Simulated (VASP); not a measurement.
# Sc2NbAl3V6N12 (P1) in VASP: further runs

Runs on Sc2NbAl3V6N12. Level: PBE. Tasks: single point.

Everything below comes from runs of VASP 6.6.1. Logs are shortened: lines on timing, memory, paths and dates and some standing lists are left out, and cuts for length are marked.

## Step 1: The cell of the first run

The typed cell holds 24 atoms: a = 5.940 Å, b = 5.946 Å, c = 7.234 Å, α = 90.06°, β = 90.06°, γ = 119.20°.

## Step 2: Single point, PBE

INCAR reads:

```
PREC = Accurate
ENCUT = 520
EDIFF = 1E-7
ISMEAR = 0
SIGMA = 0.1
LREAL = Auto
LASPH = T
NELM = 80
ALGO = Normal
ISIF = 2
LWAVE = F
LCHARG = T
GGA = PE
LELF = T
LVHAR = T
ISYM = 0
NBANDS = 109
```

KPOINTS reads:

```
Automatic mesh
0
Gamma
  3 3 2
  0 0 0.5
```

POSCAR reads:

```
Sc2NbAl3V6N12
1.0
   -4.2142855811     -4.1852601157      0.0340570212
   -0.0334501619      4.1846532565      4.2233460485
   -4.1717062608      4.1767378166     -4.1819804467
N Al Sc V Nb
12 3 2 6 1
Direct
    0.1665549462      0.3453594841      0.8177006438
    0.6625311762      0.3164369009      0.8381747687
    0.4960920937      0.5025622726      0.5042181081
    0.0277822970      0.5304378048      0.4992234741
    0.3243180937      0.6777802870      0.1706460242
    0.8478906809      0.6668667141      0.1791693815
    0.1770197009      0.8269308609      0.8279900207
    0.6560620836      0.8370079186      0.8216820690
    0.4835300627     -0.0098437415      0.5046206939
    0.0196301221      1.0089657279      0.5043326837
    0.3366965199      0.1578586492      0.1775756556
    0.8150932140      0.1622631977      0.1606895364
    0.4869390266     -0.0102196145     -0.0033040180
    0.3351240016      0.6718341035      0.6757159817
    0.1760249024      0.8466546485      0.3309789804
   -0.0001465646      0.9995093878     -0.0150132322
    0.4966172196      0.4954936919      0.0054764846
    0.8316816537      0.1921222254      0.6541693517
    0.3665327326      0.1906029361      0.6555212374
    0.6858017229      0.3330467987      0.3491847511
    0.1337969933      0.3317381698      0.3355103482
   -0.0148984663      0.4835233508      0.0083526636
    0.8272137673      0.6321285048      0.6642039833
    0.6803033784      0.8462846811      0.3446901404
```

Potentials or basis: VASP PAW PBE potentials, release 64 (N, Al, Sc_sv, V_sv, Nb_sv).

On the command line:

```console
cat potpaw_PBE.64/N/POTCAR potpaw_PBE.64/Al/POTCAR potpaw_PBE.64/Sc_sv/POTCAR potpaw_PBE.64/V_sv/POTCAR potpaw_PBE.64/Nb_sv/POTCAR > POTCAR
mpirun -np 1 vasp_std > vasp.out
```

OUTCAR:

```text
PREC = Accurate
   ENCUT = 520
   EDIFF = 1E-7
   ISMEAR = 0
   LREAL = Auto
   LASPH = T
   NELM = 80
   ISIF = 2
   GGA = PE
   ISYM = 0

 ion  position               nearest neighbor table
   1  0.167  0.345  0.818-  14 1.98  18 2.10  22 2.15  16 2.17  19 2.17  17 2.18
   2  0.663  0.316  0.838-  18 2.01  19 2.03  13 2.05  23 2.07  22 2.08  17 2.14
   3  0.496  0.503  0.504-  19 1.96  23 2.08  14 2.10  24 2.13  20 2.16  21 2.24
   4  0.028  0.530  0.499-  23 1.98  21 1.98  14 2.04  15 2.05  20 2.09  18 2.09
   5  0.324  0.678  0.171-  15 2.00  13 2.05  22 2.12  21 2.16  17 2.18  24 2.23
   6  0.848  0.667  0.179-  15 2.03  22 2.06  20 2.13  24 2.14  17 2.21  16 2.23
   7  0.177  0.827  0.828-  14 1.95  13 2.02  16 2.12  23 2.17  22 2.22  19 2.27
   8  0.656  0.837  0.822-  14 1.97  13 2.08  16 2.14  18 2.21  17 2.22  23 2.24
   9  0.484  0.990  0.505-  19 1.98  15 2.03  14 2.07  24 2.10  18 2.11  20 2.12
  10  0.020  0.009  0.504-  15 2.06  21 2.09  24 2.10  19 2.10  18 2.19  23 2.27
  11  0.337  0.158  0.178-  15 1.96  13 2.09  17 2.15  20 2.19  16 2.23  21 2.25
  12  0.815  0.162  0.161-  22 2.00  20 2.06  13 2.07  21 2.08  24 2.12  16 2.19
  13  0.487  0.990  0.997-   7 2.02   2 2.05   5 2.05  12 2.07   8 2.08  11 2.09  14 2.85  15 2.91
                            16 2.92  17 2.97  19 2.98  17 2.98  22 2.98  16 3.02  22 3.03  24 3.06
  14  0.335  0.672  0.676-   7 1.95   8 1.97   1 1.98   4 2.04   9 2.07   3 2.10  13 2.85  23 2.91
                            17 2.95  19 2.96  18 2.96  24 2.99  19 3.00  22 3.02  15 3.03  21 3.03
  15  0.176  0.847  0.331-  11 1.96   5 2.00   6 2.03   9 2.03   4 2.05  10 2.06  13 2.91  24 2.95
                            21 2.95  19 2.95  24 3.00  22 3.00  20 3.00  21 3.01  16 3.02  20 3.02
  16  1.000  1.000  0.985-   7 2.12   8 2.14   1 2.17  12 2.19   6 2.23  11 2.23  13 2.92  22 2.93
                            17 2.99  23 3.00  15 3.02  13 3.02  18 3.03  22 3.03  17 3.03  19 3.05
  17  0.497  0.495  0.005-   2 2.14  11 2.15   5 2.18   1 2.18   6 2.21   8 2.22  22 2.94  14 2.95
                            13 2.97  13 2.98  19 2.99  16 2.99  22 3.00  23 3.01  16 3.03  21 3.04
  18  0.832  0.192  0.654-   2 2.01   4 2.09   1 2.10   9 2.11  10 2.19   8 2.21  23 2.63  20 2.65
                            19 2.76  21 2.79  24 2.87  14 2.96  16 3.03  14 3.06  13 3.06
  19  0.367  0.191  0.656-   3 1.96   9 1.98   2 2.03  10 2.10   1 2.17   7 2.27  23 2.72  18 2.76
                            20 2.77  15 2.95  14 2.96  13 2.98  17 2.99  14 3.00  16 3.05
  20  0.686  0.333  0.349-  12 2.06   4 2.09   9 2.12   6 2.13   3 2.16  11 2.19  18 2.65  21 2.67
                            23 2.76  19 2.77  24 2.88  22 2.92  15 3.00  15 3.02  17 3.07  13 3.11
  21  0.134  0.332  0.336-   4 1.98  12 2.08  10 2.09   5 2.16   3 2.24  11 2.25  20 2.67  18 2.79
                            22 2.82  24 2.83  15 2.95  15 3.01  14 3.03  17 3.04  16 3.07
  22  0.985  0.484  0.008-  12 2.00   6 2.06   2 2.08   5 2.12   1 2.15   7 2.22  21 2.82  20 2.92
                            16 2.93  17 2.94  13 2.98  15 3.00  17 3.00  14 3.02  16 3.03  13 3.03
  23  0.827  0.632  0.664-   4 1.98   2 2.07   3 2.08   7 2.17   8 2.24  10 2.27  18 2.63  19 2.72
                            20 2.76  14 2.91  24 2.97  16 3.00  17 3.01  15 3.03  14 3.05
  24  0.680  0.846  0.345-   9 2.10  10 2.10  12 2.12   3 2.13   6 2.14   5 2.23  21 2.83  18 2.87
                            20 2.88  15 2.95  23 2.97  14 2.99  15 3.00  17 3.05  13 3.06  16 3.09

IMPORTANT INFORMATION: All symmetrisations will be switched off!
NOSYMM: (Re-)initialisation of all symmetry stuff for point group C_1.

----------------------------------------------------------------------------------------

                                     Primitive cell

  volume of cell :     223.0033

  direct lattice vectors                    reciprocal lattice vectors
    -4.214285581 -4.185260116  0.034057021    -0.157575926 -0.079633123  0.077655504
    -0.033450162  4.184653256  4.223346048    -0.077848313  0.079667601  0.157224785
    -4.171706261  4.176737817 -4.181980447    -0.079901601  0.079807112 -0.079708792

  length of vectors
     5.939508824  5.945510376  7.234447620     0.192878158  0.192683470  0.138227828

  position of ions in fractional coordinates (direct lattice)
     0.166554946  0.345359484  0.817700644
     0.662531176  0.316436901  0.838174769
     0.496092094  0.502562273  0.504218108
     0.027782297  0.530437805  0.499223474
     0.324318094  0.677780287  0.170646024
     0.847890681  0.666866714  0.179169382
[... 16 lines left out ...]
     0.827213767  0.632128505  0.664203983
     0.680303378  0.846284681  0.344690140

  ion indices of the primitive-cell ions
   primitive index   ion index
                 1           1
                 2           2
                 3           3
                 4           4
                 5           5
                 6           6
[... 16 lines left out ...]
                23          23
                24          24

----------------------------------------------------------------------------------------

 KPOINTS: Automatic mesh

Automatic generation of k-mesh.
 Grid dimensions read from file:
 generate k-points for:    3    3    2

 Generating k-lattice:

  Cartesian coordinates                     Fractional coordinates (reciprocal lattice)
    -0.052525309 -0.026544374  0.025885168     0.333333333  0.000000000  0.000000000
    -0.025949438  0.026555867  0.052408262    -0.000000000  0.333333333  0.000000000
    -0.039950801  0.039903556 -0.039854396    -0.000000000  0.000000000  0.500000000

  Length of vectors
     0.064292719  0.064227823  0.069113914

  Shift w.r.t. Gamma in fractional coordinates (k-lattice)
     0.000000000  0.000000000  0.500000000

 Subroutine IBZKPT returns following result:
 ===========================================

 Found      9 irreducible k-points:

 Following reciprocal coordinates:
            Coordinates               Weight
 -0.000000  0.000000  0.250000      2.000000
  0.333333  0.000000  0.250000      2.000000
 -0.333333 -0.000000  0.250000      2.000000
  0.000000  0.333333  0.250000      2.000000
  0.333333  0.333333  0.250000      2.000000
 -0.333333  0.333333  0.250000      2.000000
 -0.000000 -0.333333  0.250000      2.000000
  0.333333 -0.333333  0.250000      2.000000
 -0.333333 -0.333333  0.250000      2.000000
   k-points           NKPTS =      9   k-points in BZ     NKDIM =      9   number of bands    NBANDS=    109
   number of dos      NEDOS =    301   number of ions     NIONS =     24
   total plane-waves  NPLWV = 124416
   dimension x,y,z NGX =    48 NGY =   48 NGZ =   54
   dimension x,y,z NGXF=    96 NGYF=   96 NGZF=  108
   ions per type =              12   3   2   6   1
   NGX,Y,Z   is equivalent  to a cutoff of  13.44, 13.42, 12.41 a.u.
   NGXF,Y,Z  is equivalent  to a cutoff of  26.87, 26.84, 24.82 a.u.
 SYSTEM =  unknown system
   PREC   = accura    normal or accurate (medium, high low for compatibility)
   ISTART =      0    job   : 0-new  1-cont  2-samecut
   ICHARG =      2    charge: 1-file 2-atom 10-const
   ISPIN  =      1    spin polarized calculation?
   LNONCOLLINEAR =      F non collinear calculations
   LSORBIT =      F    spin-orbit coupling
   LASPH  =      T    aspherical Exc in radial PAW
   ENCUT  =  520.0 eV  38.22 Ry    6.18 a.u.  11.04 11.05 13.45*2*pi/ulx,y,z
   NELM   =     80;   NELMIN=  2; NELMDL= -5     # of ELM steps
   EDIFF  = 0.1E-06   stopping-criterion for ELM
   LREAL  =      T    real-space projection
   EDIFFG = 0.1E-05   stopping-criterion for IOM
   NSW    =      0    number of steps for IOM
   IBRION =     -1    ionic relax: 0-MD 1-quasi-New 2-CG
   NFREE  =      0    steps in history (QN), initial steepest desc. (CG)
   ISIF   =      2    stress and relaxation
   ISYM   =      0    0-nonsym 1-usesym 2-fastsym
   POTIM  = 0.5000    time-step for ionic-motion
   TEBEG  =    0.0;   TEEND  =   0.0 temperature during run
   PSTRESS=    0.0 pullay stress
   NELECT =     182.0000    total number of electrons
   NUPDOWN=      -1.0000    fix difference up-down
   EMIN   =  10.00;   EMAX   =-10.00  energy-range for DOS
   EFERMI =   0.00;   METHOD = LEGACY
   ISMEAR =     0;   SIGMA  =   0.10  broadening in eV -4-tet -1-fermi 0-gaus
   EFERMI_NEDOS =   21; number of points for ismear=-14 and -15
   IALGO  =     38    algorithm
   IMIX   =      4    mixing-type and parameters
     AMIX     =   0.40;   BMIX     =  1.00
     AMIX_MAG =   1.60;   BMIX_MAG =  1.00
  volume/ion in A,a.u.               =       9.29        62.70
  Fermi-wavevector in a.u.,A,eV,Ry     =   1.529895  2.891082 31.845495  2.340578
  Thomas-Fermi vector in A             =   2.637453
   LORBIT       =      0    0 simple, 1 ext, 2 COOP (PROOUT), +10 PAW based schemes
   GGA     = PE    functional components
   LHFCALC =     F    Hartree Fock is set to
   AEXX    =    0.0000 exact exchange contribution
   IVDW    =     0    specifies the selected vdW correction
   LEPSILON=     F    determine dielectric tensor
   LRPA    =     F    only Hartree local field effects (RPA)
 non-spin polarized calculation
 Gauss-broadening in eV      SIGMA  =   0.10
  energy-cutoff  :      520.00
  volume of cell :      223.00
 maximum number of plane-waves:      6019
 NGX is ok and might be reduce to    48
   NGX = 23   NGY = 23   NGZ = 27

 number of electron     182.0000002 magnetization

 Free energy of the ion-electron system (eV)
  ---------------------------------------------------
  ext. energy  EPLUGINS =         0.00000000
  ---------------------------------------------------
  free energy    TOTEN  =      -215.95028040 eV

  energy without entropy =     -215.89934632  energy(sigma->0) =     -215.92481336

 E-fermi :  10.7541     XC(G=0): -12.9103

 val. band max:       10.7377007349   @ k =   0.3333   0.3333   0.2500
 cond. band min:      10.7561393587   @ k =   0.3333   0.0000   0.2500
 fundamental gap:      0.0184386239
 Fermi energy:        10.7541391995

 k-point     1 :      -0.0000    0.0000    0.2500
  band No.  band energies     occupation
      1     -54.5265      2.00000
      2     -54.4796      2.00000
      3     -54.4258      2.00000
      4     -54.3951      2.00000
      5     -54.1747      2.00000
      6     -54.1425      2.00000
[... 95 lines left out ...]
    102      12.0483      0.00000
    103      12.1519      0.00000

 k-point     2 :       0.3333    0.0000    0.2500
  band No.  band energies     occupation
      1     -54.5258      2.00000
      2     -54.4797      2.00000
      3     -54.4258      2.00000
      4     -54.3955      2.00000
      5     -54.1750      2.00000
      6     -54.1425      2.00000
[... 731 lines left out ...]
    102      12.0436      0.00000
    103      12.1328      0.00000

 k-point     9 :      -0.3333   -0.3333    0.2500
  band No.  band energies     occupation
      1     -54.5258      2.00000
      2     -54.4796      2.00000
      3     -54.4258      2.00000
      4     -54.3953      2.00000
      5     -54.1752      2.00000
      6     -54.1426      2.00000
[... 95 lines left out ...]
    102      12.1117      0.00000
    103      12.2109      0.00000
 [bands above 103 left out]

------------------------ aborting loop because EDIFF is reached ----------------------------------------

  FORCE on cell =-STRESS in cart. coord.  units (eV):
  Direction    XX          YY          ZZ          XY          YZ          ZX
  --------------------------------------------------------------------------------------
  -------------------------------------------------------------------------------------
  Total        0.6126409      0.7376060      0.5722118     -0.0579797     -0.0365922     -0.0390948
  in kB        4.4015465      5.2993646      4.1110818     -0.4165580     -0.2628982     -0.2808785
  external PRESSURE =       4.6039976 kB  Pullay stress =       0.0000000 kB

 VOLUME and BASIS-vectors are now :
 -----------------------------------------------------------------------------
  energy-cutoff  :      520.00
  volume of cell :      223.00
      direct lattice vectors                 reciprocal lattice vectors
    -4.214285581 -4.185260116  0.034057021    -0.157575926 -0.079633123  0.077655504
    -0.033450162  4.184653256  4.223346048    -0.077848313  0.079667601  0.157224785
    -4.171706261  4.176737817 -4.181980447    -0.079901601  0.079807112 -0.079708792

 POSITION                                       TOTAL-FORCE (eV/Angst)
 -----------------------------------------------------------------------------------
     -4.12467      4.16346     -1.95536         0.025980     -0.001918      0.045321
     -6.29930      2.05215     -2.14624        -0.022433     -0.011896     -0.040427
     -4.21093      2.13276      0.03076         0.023996      0.012586      0.052791
     -2.21744      4.18855      0.15343        -0.020288     -0.004773      0.039906
     -2.10133      2.19166      2.15991        -0.024732      0.035692      0.017079
     -4.34300     -0.00969      2.09600        -0.031893      0.039105     -0.021962
[... 16 lines left out ...]
     -6.27812      1.95734     -0.07982         0.006572      0.046711      0.024737
     -4.33325      2.13384      2.15583        -0.024694     -0.008390      0.024856
 -----------------------------------------------------------------------------------
    total drift:                               -0.000148      0.009444      0.005982

  FREE ENERGIE OF THE ION-ELECTRON SYSTEM (eV)
  ---------------------------------------------------
  free  energy   TOTEN  =      -215.9502803987 eV

  energy  without entropy=     -215.8993463186  energy(sigma->0) =     -215.92481336
```

Wall time 11 min (1 thread of Intel Xeon Platinum 8488C (Sapphire Rapids), shared host); peak memory 0.44 GiB.

Results:

```
Free energy            : -215.9503 eV
Pressure               : 0.5 GPa
Largest force          : 0.068 eV/Å
Band gap on the k mesh : zero (bands 91 and 92 overlap by 0.10 eV)
```

Forces on the atoms (eV/Å):
```
N    0.026 -0.002  0.045
N   -0.022 -0.012 -0.040
N    0.024  0.013  0.053
N   -0.020 -0.005  0.040
N   -0.025  0.036  0.017
N   -0.032  0.039 -0.022
N   -0.018 -0.045 -0.002
N    0.042  0.018  0.024
N    0.018 -0.047 -0.023
N    0.044 -0.006 -0.015
N   -0.028 -0.011 -0.051
N    0.027  0.015 -0.060
Al  -0.001  0.000  0.005
Al   0.003 -0.006  0.003
Al   0.002  0.011  0.002
Sc  -0.004  0.009  0.005
Sc   0.002 -0.009  0.003
V   -0.022 -0.020 -0.037
V    0.017  0.037 -0.030
V    0.030  0.007  0.035
V   -0.031 -0.055 -0.001
V   -0.014 -0.007 -0.001
V    0.007  0.047  0.025
Nb  -0.025 -0.008  0.025
```

Levels at points of the mesh, in eV from the Fermi level:
```tsv
k point	band 87	band 88	band 89	band 90	band 91	band 92	band 93	band 94	band 95	band 96
(0.00, 0.00, 0.25)	-2.04	-0.80	-0.65	-0.55	-0.38	-0.09	0.01	0.42	0.61	0.74
```

Caveat: the k points lie up to 0.43 Å⁻¹ apart; the run has no spin polarisation. With open d or f shells a metallic result of PBE can be an artefact of self-interaction; +U or a hybrid may open a gap.

## Step 3: Single point, PBE

INCAR reads:

```
  PREC = Accurate
  ENCUT = 520
  EDIFF = 1E-7
  ISMEAR = 0
  SIGMA = 0.1
  LREAL = Auto
  LASPH = T
  NELM = 100
  ALGO = Normal
  ISIF = 2
  LWAVE = F
  LCHARG = T
  GGA = PE
  LELF = T
  LVHAR = T
  NBANDS = 109
  ISYM = 0
```

KPOINTS is that of step 2.

POSCAR reads:

```
Sc2NbAl3V6N12
1.0
   -4.2619283967     -4.2491296219      0.0050771346
    0.0266590121      4.2173934752      4.1789228765
   -4.1817841069      4.1740624667     -4.1622508801
N Al Sc V Nb
12 3 2 6 1
Direct
    0.1801627568      0.3235309549      0.8437894628
    0.6496274200      0.3304127848      0.8435496271
    0.5058034927      0.4973986567      0.4890981731
    1.0053288587      0.5004674986      0.4946524805
    0.3506755015      0.6668992298      0.1667140981
    0.8094768324      0.6666629108      0.1675288017
    0.1808737678      0.8532960876      0.8305786846
    0.6675134802      0.8242644309      0.8511385206
    0.5011566097      0.0104413482      0.4865060212
    1.0076846872      0.0051428193      0.4861907211
    0.3355179669      0.1733817605      0.1684466203
    0.8281601001      0.1597605410      0.1641819345
    0.3404714782      0.1738373979      0.6472672429
    0.4906516769      0.4896973130      0.9992706596
    0.6642043527      0.8409120161      0.3333370740
    0.8370145289      0.1672020262      0.6796009732
    0.3381473705      0.6671844734      0.6670562170
    0.4659234877      0.9851584455      0.0083946566
    1.0111677902     -0.0234674232      1.0092771389
    0.7035166857      0.3577685747      0.3232148536
    0.1462474649      0.3478116017      0.3220235195
    0.0089007715      0.5246920264      0.0154366110
    0.1513503184      0.8107076459      0.3149297472
    0.8472537505      0.6687411335      0.6687249588
```

Potentials or basis: VASP PAW PBE potentials, release 64 (N, Al, Sc_sv, V_sv, Nb_sv).

On the command line:

```console
cat potpaw_PBE.64/N/POTCAR potpaw_PBE.64/Al/POTCAR potpaw_PBE.64/Sc_sv/POTCAR potpaw_PBE.64/V_sv/POTCAR potpaw_PBE.64/Nb_sv/POTCAR > POTCAR
mpirun -np 1 vasp_std > vasp.out
```

It took 12 min on 1 thread of Intel Xeon Platinum 8488C (Sapphire Rapids), shared host; peak memory 0.44 GiB.

Results (log left out):

```
Free energy            : -215.7337 eV
Pressure               : 0.6 GPa
Largest force          : 0.072 eV/Å
Band gap on the k mesh : zero (bands 91 and 92 overlap by 0.13 eV)
```

Forces in eV/Å, atoms in the order of the input:
```
N   -0.051 -0.010 -0.030
N    0.005  0.047  0.030
N   -0.017 -0.025  0.001
N    0.011  0.060  0.021
N   -0.027 -0.038  0.004
N    0.039  0.027  0.003
N    0.062  0.007  0.025
N   -0.031 -0.019 -0.061
N    0.030 -0.001  0.029
N   -0.006 -0.014 -0.026
N   -0.016  0.006  0.021
N    0.012 -0.017 -0.010
Al   0.003  0.000  0.009
Al  -0.008  0.014 -0.004
Al   0.013 -0.017  0.003
Sc   0.004 -0.002 -0.005
Sc  -0.018 -0.024 -0.006
V   -0.045 -0.029  0.026
V    0.031  0.060  0.022
V    0.033  0.020 -0.021
V   -0.023 -0.046 -0.030
V    0.030 -0.037 -0.006
V   -0.032  0.028  0.011
Nb   0.001  0.009 -0.006
```

Stress tensor (GPa, compression positive):
```
 0.59  0.06 -0.03
 0.06  0.62  0.03
-0.03  0.03  0.63
```

Levels at points of the mesh, in eV from the Fermi level:
```tsv
k point	band 87	band 88	band 89	band 90	band 91	band 92	band 93	band 94	band 95	band 96
(0.00, 0.00, 0.25)	-2.04	-0.82	-0.71	-0.63	-0.34	-0.12	0.00	0.58	0.67	0.78
```

Caveat: the k points lie up to 0.43 Å⁻¹ apart; the run has no spin polarisation. With open d or f shells a metallic result of PBE can be an artefact of self-interaction; +U or a hybrid may open a gap.

(Continued in part 2 of 2.)
